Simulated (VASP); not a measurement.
# TiTe (F-43m) in VASP: further runs

The runs below take TiTe through single point, with r2SCAN, r2SCAN+U, r2SCAN+D3(BJ).

All numbers are computed with VASP 6.6.1; they aren't measurements. Logs are shortened: lines on timing, memory, paths and dates and some standing lists are left out, and cuts for length are marked.

**1. The cell of the first run**

Symmetry: F-43m, No. 216, cubic system. The conventional cell has a = 6.227 Å, b = 6.227 Å, c = 6.227 Å, α = 90.00°, β = 90.00°, γ = 90.00°. Within 3.6 Å of Ti (site symmetry -43m) lie 4 Te at 2.70 Å. Within 3.6 Å of Te (site symmetry -43m) lie 4 Ti at 2.70 Å.

**2. Single point, r2SCAN**

Contents of POSCAR:

```
TiTe
1.0
    0.0000000000      3.1135004898      3.1135004898
    3.1135004898      0.0000000000      3.1135004898
    3.1135004898      3.1135004898      0.0000000000
Ti Te
1 1
Direct
    0.0000000000      0.0000000000      0.0000000000
    0.2500000000      0.2500000000      0.2500000000
```

Contents of INCAR.step1:

```
SYSTEM = TiTe
ALGO     = Normal         ! electronic algorithm
EDIFF    = 1E-5           ! SCF threshold, eV
ENCUT    = 550            ! plane-wave cutoff, eV
GGA      = PE             ! functional
GGA_COMPAT= .False.      
ISMEAR   = -1             ! smearing method
LASPH    = .True.         ! aspherical terms in the spheres
LCHARG   = .False.        ! write CHGCAR
LREAL    = .False.        ! projectors in reciprocal space
LWAVE    = .True.         ! write WAVECAR
NBANDS   = 16             ! bands
NELM     = 120            ! most SCF steps
PREC     = Accurate       ! precision mode
SIGMA    = 0.05           ! smearing width, eV
```

Contents of INCAR.step2:

```
SYSTEM = TiTe
ALGO     = Normal         ! electronic algorithm
EDIFF    = 1E-6           ! SCF threshold, eV
ENCUT    = 550            ! plane-wave cutoff, eV
GGA_COMPAT= .False.      
ISIF     = 2              ! what is computed and relaxed
ISMEAR   = -1             ! smearing method
ISTART   = 1            
LASPH    = .True.         ! aspherical terms in the spheres
LCHARG   = .False.        ! write CHGCAR
LMIXTAU  = .True.       
LREAL    = .False.        ! projectors in reciprocal space
LWAVE    = .False.        ! write WAVECAR
METAGGA  = R2SCAN         ! meta-GGA
NBANDS   = 16             ! bands
NELM     = 120            ! most SCF steps
PREC     = Accurate       ! precision mode
SIGMA    = 0.05           ! smearing width, eV
```

Contents of KPOINTS:

```
k-points
0
Gamma
  7 7 7
  0 0 0
```

Potentials or basis: VASP PAW PBE potentials, release 64 (Ti_sv, Te).

Run with:

```
> cat potpaw_PBE.64/Ti_sv/POTCAR potpaw_PBE.64/Te/POTCAR > POTCAR
> cp INCAR.step1 INCAR
> mpirun -np 1 vasp_std > vasp.out
> cp INCAR.step2 INCAR
> mpirun -np 1 vasp_std > vasp.out
```

OUTCAR:

```text
SYSTEM = TiTe
   EDIFF = 1E-6
   ENCUT = 550
   ISIF = 2
   ISMEAR = -1
   ISTART = 1
   LASPH = .True.
   LREAL = .False.
   METAGGA = R2SCAN
   NELM = 120
   PREC = Accurate

 ion  position               nearest neighbor table
   1  0.000  0.000  0.000-   2 2.70   2 2.70   2 2.70   2 2.70
   2  0.250  0.250  0.250-   1 2.70   1 2.70   1 2.70   1 2.70

  LATTYP: Found a face centered cubic cell.
 ALAT       =     6.2270009796

  Lattice vectors:

 A1 = (   0.0000000000,   3.1135004898,   3.1135004898)
 A2 = (   3.1135004898,   0.0000000000,   3.1135004898)
 A3 = (   3.1135004898,   3.1135004898,   0.0000000000)

Analysis of symmetry for initial positions (statically):
=====================================================================
 Subroutine PRICEL returns:
 Original cell was already a primitive cell.

 Routine SETGRP: Setting up the symmetry group for a
 face centered cubic supercell.

 Subroutine GETGRP returns: Found 24 space group operations
 (whereof 24 operations were pure point group operations)
 out of a pool of 48 trial point group operations.

The static configuration has the point symmetry T_d .

Analysis of symmetry for dynamics (positions and initial velocities):
=====================================================================
 Subroutine PRICEL returns:
 Original cell was already a primitive cell.

 Routine SETGRP: Setting up the symmetry group for a
 face centered cubic supercell.

 Subroutine GETGRP returns: Found 24 space group operations
 (whereof 24 operations were pure point group operations)
 out of a pool of 48 trial point group operations.

The dynamic configuration has the point symmetry T_d .

 Subroutine INISYM returns: Found 24 space group operations
 (whereof 24 operations are pure point group operations),
 and found     1 'primitive' translations

----------------------------------------------------------------------------------------

                                     Primitive cell

  volume of cell :      60.3638

  direct lattice vectors                    reciprocal lattice vectors
     0.000000000  3.113500490  3.113500490    -0.160590950  0.160590950  0.160590950
     3.113500490  0.000000000  3.113500490     0.160590950 -0.160590950  0.160590950
     3.113500490  3.113500490  0.000000000     0.160590950  0.160590950 -0.160590950

  length of vectors
     4.403154619  4.403154619  4.403154619     0.278151684  0.278151684  0.278151684

  position of ions in fractional coordinates (direct lattice)
     0.000000000  0.000000000  0.000000000
     0.250000000  0.250000000  0.250000000

  ion indices of the primitive-cell ions
   primitive index   ion index
                 1           1
                 2           2

----------------------------------------------------------------------------------------

 KPOINTS: k-points

Automatic generation of k-mesh.
 Grid dimensions read from file:
 generate k-points for:    7    7    7

 Generating k-lattice:

  Cartesian coordinates                     Fractional coordinates (reciprocal lattice)
    -0.022941564  0.022941564  0.022941564     0.142857143  0.000000000  0.000000000
     0.022941564 -0.022941564  0.022941564     0.000000000  0.142857143  0.000000000
     0.022941564  0.022941564 -0.022941564     0.000000000  0.000000000  0.142857143

  Length of vectors
     0.039735955  0.039735955  0.039735955

  Shift w.r.t. Gamma in fractional coordinates (k-lattice)
     0.000000000  0.000000000  0.000000000

 Subroutine IBZKPT returns following result:
 ===========================================

 Found     20 irreducible k-points:

 Following reciprocal coordinates:
            Coordinates               Weight
  0.000000  0.000000  0.000000      1.000000
  0.142857  0.000000  0.000000      8.000000
  0.285714  0.000000  0.000000      8.000000
  0.428571  0.000000  0.000000      8.000000
  0.142857  0.142857  0.000000      6.000000
  0.285714  0.142857  0.000000     24.000000
[... 12 lines left out ...]
 -0.428571  0.428571  0.142857     24.000000
 -0.285714  0.428571  0.142857     24.000000
   k-points           NKPTS =     20   k-points in BZ     NKDIM =     20   number of bands    NBANDS=     16
   number of dos      NEDOS =    301   number of ions     NIONS =      2
   total plane-waves  NPLWV =  46656
   dimension x,y,z NGX =    36 NGY =   36 NGZ =   36
   dimension x,y,z NGXF=    72 NGYF=   72 NGZF=   72
   ions per type =               1   1
   NGX,Y,Z   is equivalent  to a cutoff of  13.59, 13.59, 13.59 a.u.
   NGXF,Y,Z  is equivalent  to a cutoff of  27.18, 27.18, 27.18 a.u.
 SYSTEM =  TiTe
   PREC   = accura    normal or accurate (medium, high low for compatibility)
   ISTART =      1    job   : 0-new  1-cont  2-samecut
   ICHARG =      0    charge: 1-file 2-atom 10-const
   ISPIN  =      1    spin polarized calculation?
   LNONCOLLINEAR =      F non collinear calculations
   LSORBIT =      F    spin-orbit coupling
[... 26 lines left out ...]
  Thomas-Fermi vector in A             =   2.230012
   LORBIT       =      0    0 simple, 1 ext, 2 COOP (PROOUT), +10 PAW based schemes
   METAGGA = R2SCAN    functional components
   LHFCALC =     F    Hartree Fock is set to
   AEXX    =    0.0000 exact exchange contribution
   IVDW    =     0    specifies the selected vdW correction
   LEPSILON=     F    determine dielectric tensor
   LRPA    =     F    only Hartree local field effects (RPA)
 non-spin polarized calculation
  energy-cutoff  :      550.00
  volume of cell :       60.36
 maximum number of plane-waves:      1807
 NGX is ok and might be reduce to    36
   NGX = 17   NGY = 17   NGZ = 17

 number of electron      17.9999998 magnetization

 Free energy of the ion-electron system (eV)
  ---------------------------------------------------
  ext. energy  EPLUGINS =         0.00000000
  ---------------------------------------------------
  free energy    TOTEN  =       -38.67942440 eV

  energy without entropy =      -38.63749806  energy(sigma->0) =      -38.65846123

 E-fermi :   5.9134     XC(G=0):  -9.5066

 val. band max:        5.9106893141   @ k =  -0.2857   0.4286   0.1429
 cond. band min:       5.9150863831   @ k =  -0.2857   0.2857   0.0000
 fundamental gap:      0.0043970690
 Fermi energy:         5.9133959657

 k-point     1 :       0.0000    0.0000    0.0000
  band No.  band energies     occupation
      1     -54.1756      2.00000
      2     -29.4276      2.00000
      3     -29.4275      2.00000
      4     -29.4275      2.00000
      5      -7.2207      2.00000
      6       2.2647      2.00000
[... 8 lines left out ...]
     15      11.3186      0.00000
     16      11.3186      0.00000

 k-point     2 :       0.1429    0.0000    0.0000
  band No.  band energies     occupation
      1     -54.1754      2.00000
      2     -29.4303      2.00000
      3     -29.4280      2.00000
      4     -29.4280      2.00000
      5      -7.1070      2.00000
      6       1.8692      2.00000
[... 8 lines left out ...]
     15      11.3933      0.00000
     16      11.6473      0.00000

 k-point     3 :       0.2857    0.0000    0.0000
  band No.  band energies     occupation
      1     -54.1751      2.00000
      2     -29.4366      2.00000
      3     -29.4289      2.00000
      4     -29.4289      2.00000
      5      -6.8318      2.00000
      6       1.1091      2.00000
[... 8 lines left out ...]
     15      11.9335      0.00000
     16      12.0581      0.00000

 k-point     4 :       0.4286    0.0000    0.0000
  band No.  band energies     occupation
      1     -54.1748      2.00000
      2     -29.4417      2.00000
      3     -29.4297      2.00000
      4     -29.4297      2.00000
      5      -6.5865      2.00000
      6       0.5616      2.00000
[... 8 lines left out ...]
     15      12.1071      0.00000
     16      12.1071      0.00000
[... 248 lines left out ...]
 k-point    18 :      -0.4286    0.2857    0.1429
  band No.  band energies     occupation
      1     -54.1747      2.00000
      2     -29.4409      2.00000
      3     -29.4333      2.00000
      4     -29.4311      2.00000
      5      -6.4409      2.00000
      6       0.9042      2.00000
[... 8 lines left out ...]
     15      11.4765      0.00000
     16      12.4942      0.00000

 k-point    19 :      -0.4286    0.4286    0.1429
  band No.  band energies     occupation
      1     -54.1746      2.00000
      2     -29.4415      2.00000
      3     -29.4335      2.00000
      4     -29.4324      2.00000
      5      -6.3618      2.00000
      6       0.8055      2.00000
[... 8 lines left out ...]
     15      11.3706      0.00000
     16      13.1292      0.00000

 k-point    20 :      -0.2857    0.4286    0.1429
  band No.  band energies     occupation
      1     -54.1746      2.00000
      2     -29.4411      2.00000
      3     -29.4346      2.00000
      4     -29.4322      2.00000
      5      -6.3388      2.00000
      6       1.1475      2.00000
[... 8 lines left out ...]
     15      12.0847      0.00000
     16      12.8601      0.00000

------------------------ aborting loop because EDIFF is reached ----------------------------------------

  FORCE on cell =-STRESS in cart. coord.  units (eV):
  Direction    XX          YY          ZZ          XY          YZ          ZX
  --------------------------------------------------------------------------------------
  -------------------------------------------------------------------------------------
  Total        0.0274627      0.0274627      0.0274627      0.0000000      0.0000000      0.0000000
  in kB        0.7289152      0.7289152      0.7289152      0.0000000      0.0000000      0.0000000
  external PRESSURE =       0.7289152 kB  Pullay stress =       0.0000000 kB

 VOLUME and BASIS-vectors are now :
 -----------------------------------------------------------------------------
  energy-cutoff  :      550.00
  volume of cell :       60.36
      direct lattice vectors                 reciprocal lattice vectors
     0.000000000  3.113500490  3.113500490    -0.160590950  0.160590950  0.160590950
     3.113500490  0.000000000  3.113500490     0.160590950 -0.160590950  0.160590950
     3.113500490  3.113500490  0.000000000     0.160590950  0.160590950 -0.160590950

 POSITION                                       TOTAL-FORCE (eV/Angst)
 -----------------------------------------------------------------------------------
      0.00000      0.00000      0.00000        -0.000000     -0.000000     -0.000000
      1.55675      1.55675      1.55675         0.000000      0.000000      0.000000
 -----------------------------------------------------------------------------------
    total drift:                                0.000000      0.000000      0.000000

  FREE ENERGIE OF THE ION-ELECTRON SYSTEM (eV)
  ---------------------------------------------------
  free  energy   TOTEN  =       -38.6794244000 eV

  energy  without entropy=      -38.6374980570  energy(sigma->0) =      -38.65846123
```

It took 88 s on 1 thread of Intel Xeon 8481C, shared host; peak memory 0.22 GiB.

What came out:

- Free energy: -38.6794 eV
- Pressure: 0.1 GPa
- Band gap on the k mesh: zero (bands 9 and 10 overlap by 0.25 eV)

Levels at points of the mesh, in eV from the Fermi level:
```csv
k point,band 7,band 8,band 9,band 10,band 11,band 12
"(0.00, 0.00, 0.00)",-3.65,-3.65,0.17,0.17,1.93,3.07
```

Caveat: the PAW data sets were made with another functional, which shifts forces and pressure a little; spin-orbit coupling is left out, which moves the levels of the heavy elements.

**3. Single point, r2SCAN+U**

This run uses another cell than the first one, of 36.28 Å³/atom.

Contents of POSCAR:

```
TiTe
1.0
    0.0000000000      3.3105989600      3.3105989600
    3.3105989600      0.0000000000      3.3105989600
    3.3105989600      3.3105989600      0.0000000000
Ti Te
1 1
Direct
    0.0000000000      0.0000000000      0.0000000000
    0.2500000000      0.2500000000      0.2500000000
```

Contents of INCAR.step1:

```
SYSTEM = TiTe
PREC = Accurate
ENCUT = 550
ISMEAR = -1
SIGMA = 0.05
LREAL = .False.
LASPH = .True.
NELM = 200
LMAXMIX = 4
LDAU = .True.
LDAUTYPE = 2
LDAUL = 2 -1
LDAUU = 1 0
LDAUJ = 0 0
NBANDS = 16
GGA = PE
ALGO = Normal
EDIFF = 1E-5
LWAVE = .True.
LCHARG = .False.
GGA_COMPAT = .False.
```

Contents of INCAR.step2:

```
SYSTEM = TiTe
PREC = Accurate
ENCUT = 550
EDIFF = 1E-6
ISMEAR = -1
SIGMA = 0.05
LREAL = .False.
LASPH = .True.
NELM = 200
ALGO = Normal
ISIF = 2
LWAVE = .False.
LCHARG = .False.
LMAXMIX = 4
LDAU = .True.
LDAUTYPE = 2
LDAUL = 2 -1
LDAUU = 1 0
LDAUJ = 0 0
LDAUPRINT = 1
METAGGA = R2SCAN
LMIXTAU = .True.
NBANDS = 16
ISTART = 1
GGA_COMPAT = .False.
```

Contents of KPOINTS:

```
Automatic mesh
0
Gamma
  7 7 7
  0 0 0
```

Potentials or basis: VASP PAW PBE potentials, release 64 (Ti_sv, Te).

Run with:

```
> cat potpaw_PBE.64/Ti_sv/POTCAR potpaw_PBE.64/Te/POTCAR > POTCAR
> cp INCAR.step1 INCAR
> mpirun -np 1 vasp_std > vasp.out
> cp INCAR.step2 INCAR
> mpirun -np 1 vasp_std > vasp.out
```

Wall time 64 s (1 thread of Intel Xeon 8481C, shared host); peak memory 0.22 GiB.

It converged, with:

```yaml
Free_energy: -37.6191 eV
Pressure: -6.9 GPa
Band_gap_on_the_k_mesh: zero (bands 9 and 10 overlap by 0.27 eV)
```

Levels at points of the mesh, in eV from the Fermi level:
| k point | band 6 | band 7 | band 8 | band 9 | band 10 | band 11 | band 12 | band 13 |
| --- | --- | --- | --- | --- | --- | --- | --- | --- |
| (0.00, 0.00, 0.00) | -3.40 | -3.40 | -3.40 | 0.22 | 0.22 | 1.08 | 2.15 | 2.15 |

Eigenvalues of the final occupation matrices:
| site | spin | trace | eigenvalues |
| --- | --- | --- | --- |
| site 1 d | 1 | 0.92 | 0.11 0.11 0.23 0.23 0.23 |
| site 1 d | 2 | 0.92 | 0.11 0.11 0.23 0.23 0.23 |

Caveat: the cell stands under tension; the PAW data sets were made with another functional, which shifts forces and pressure a little; spin-orbit coupling is left out, which moves the levels of the heavy elements; U without spin polarisation on a metal has little footing; the U is typed as a test and isn't derived for this compound.

**4. Single point, r2SCAN+U**

This run uses another cell than the first one, of 36.28 Å³/atom.

POSCAR is that of step 3.

Contents of INCAR.step1:

```
PREC = Accurate ; ENCUT = 550
ISMEAR = -1 ; SIGMA = 0.05
LREAL = False ; LASPH = True
NELM = 200 ; LMAXMIX = 4
LDAU = True ; LDAUTYPE = 2
LDAUL = 2 -1 ; LDAUU = 4 0
LDAUJ = 0 0 ; NBANDS = 16
GGA = PE ; ALGO = Normal
EDIFF = 1E-5 ; LWAVE = True
LCHARG = False ; GGA_COMPAT = False
```

Contents of INCAR.step2:

```
PREC = Accurate ; ENCUT = 550
EDIFF = 1E-6 ; ISMEAR = -1
SIGMA = 0.05 ; LREAL = False
LASPH = True ; NELM = 200
ALGO = Normal ; ISIF = 2
LWAVE = False ; LCHARG = False
LMAXMIX = 4 ; LDAU = True
LDAUTYPE = 2 ; LDAUL = 2 -1
LDAUU = 4 0 ; LDAUJ = 0 0
LDAUPRINT = 1 ; METAGGA = R2SCAN
LMIXTAU = True ; NBANDS = 16
ISTART = 1 ; GGA_COMPAT = False
```

Contents of KPOINTS:

```
Automatic mesh
0
Gamma
  7 7 7
```

Run with:

```
> cat potpaw_PBE.64/Ti_sv/POTCAR potpaw_PBE.64/Te/POTCAR > POTCAR
> cp INCAR.step1 INCAR
> mpirun -np 1 vasp_std > vasp.out
> cp INCAR.step2 INCAR
> mpirun -np 1 vasp_std > vasp.out
```

Run time: 78 s. Hardware: 1 thread of Intel Xeon 8481C, shared host; peak memory 0.22 GiB.

The run converged. Its results:

```
Free energy            : -35.5374 eV
Pressure               : -5.7 GPa
Band gap on the k mesh : zero (bands 9 and 10 overlap by 0.85 eV)
```

Levels at points of the mesh, in eV from the Fermi level:
| k point | band 6 | band 7 | band 8 | band 9 | band 10 | band 11 | band 12 | band 13 |
| --- | --- | --- | --- | --- | --- | --- | --- | --- |
| (0.00, 0.00, 0.00) | -3.66 | -3.66 | -3.66 | 0.73 | 0.77 | 0.77 | 1.92 | 1.92 |

Eigenvalues of the final occupation matrices:
```csv
site,spin,trace,eigenvalues
site 1 d,1,0.88,0.04 0.04 0.27 0.27 0.27
site 1 d,2,0.88,0.04 0.04 0.27 0.27 0.27
```

Caveat: the cell stands under tension; the PAW data sets were made with another functional, which shifts forces and pressure a little; spin-orbit coupling is left out, which moves the levels of the heavy elements; U without spin polarisation on a metal has little footing; the U is typed as a test and isn't derived for this compound.

**5. Single point, r2SCAN+D3(BJ)**

This run uses another cell than the first one, of 29.65 Å³/atom.

Contents of POSCAR:

```
TiTe
1.0
    0.0000000000      3.0949667308      3.0949667308
    3.0949667308      0.0000000000      3.0949667308
    3.0949667308      3.0949667308      0.0000000000
Ti Te
1 1
Direct
    0.0000000000      0.0000000000      0.0000000000
    0.2500000000      0.2500000000      0.2500000000
```

Contents of INCAR.step1:

```
PREC = Accurate
ENCUT = 550
ISMEAR = -1
SIGMA = 0.05
LREAL = False
LASPH = True
NELM = 120
NBANDS = 16
GGA = PE
ALGO = Normal
EDIFF = 1E-5
LWAVE = True
LCHARG = False
GGA_COMPAT = False
```

Contents of INCAR.step2:

```
PREC = Accurate
ENCUT = 550
EDIFF = 1E-6
ISMEAR = -1
SIGMA = 0.05
LREAL = False
LASPH = True
NELM = 120
ALGO = Normal
ISIF = 2
LWAVE = False
LCHARG = True
METAGGA = R2SCAN
LMIXTAU = True
IVDW = 12
VDW_S6 = 1.0
VDW_S8 = 0.78981345
VDW_A1 = 0.49484001
VDW_A2 = 5.73083694
LELF = True
LVHAR = True
NBANDS = 16
ISTART = 1
GGA_COMPAT = False
```

Contents of KPOINTS:

```
regular mesh
0
Gamma
  7 7 7
```

Run with:

```
> cat potpaw_PBE.64/Ti_sv/POTCAR potpaw_PBE.64/Te/POTCAR > POTCAR
> cp INCAR.step1 INCAR
> mpirun -np 1 vasp_std > vasp.out
> cp INCAR.step2 INCAR
> mpirun -np 1 vasp_std > vasp.out
```

Run time: 1.7 min. Hardware: 1 thread of Intel Xeon 8481C, shared host; peak memory 0.23 GiB.

It converged, with:

- Free energy: -39.0711 eV
- Pressure: 0.1 GPa
- Band gap on the k mesh: zero (bands 9 and 10 overlap by 0.26 eV)
- Dispersion energy per atom: -0.198 eV

Levels at points of the mesh, in eV from the Fermi level:
```tsv
k point	band 7	band 8	band 9	band 10	band 11	band 12
(0.00, 0.00, 0.00)	-3.68	-3.68	0.18	0.18	2.01	3.16
```

Caveat: the PAW data sets were made with another functional, which shifts forces and pressure a little; spin-orbit coupling is left out, which moves the levels of the heavy elements.

**6. Overview**

| level | U | cell | gap on the mesh (eV) | pressure (GPa) |
| --- | --- | --- | --- | --- |
| r2SCAN | - | a = 4.403 Å, angles 60.0°, 2 atoms | none | 0.1 |
| r2SCAN+U | Ti d U = 1.0 eV | a = 4.682 Å, angles 60.0°, 2 atoms | none | -6.9 |
| r2SCAN+U | Ti d U = 4.0 eV | a = 4.682 Å, angles 60.0°, 2 atoms | none | -5.7 |
| r2SCAN+D3(BJ) | - | a = 4.377 Å, angles 60.0°, 2 atoms | none | 0.1 |

Alike in all rows: task single point; potentials or basis VASP PAW PBE potentials, release 64 (Ti_sv, Te); no spin polarisation; k mesh 7 × 7 × 7; cutoff (eV) 550; smearing fermi-dirac 0.05 eV.

Caveats: the PAW data sets were made with another functional, which shifts forces and pressure a little; spin-orbit coupling is left out, which moves the levels of the heavy elements; the cell stands under tension (at least some runs); U without spin polarisation on a metal has little footing (at least some runs); the U is typed as a test and isn't derived for this compound (at least some runs).

Absolute energies hang on the potentials; compare differences alone.

The gap in the log of VASP goes by the Fermi energy; the results here count the filled bands.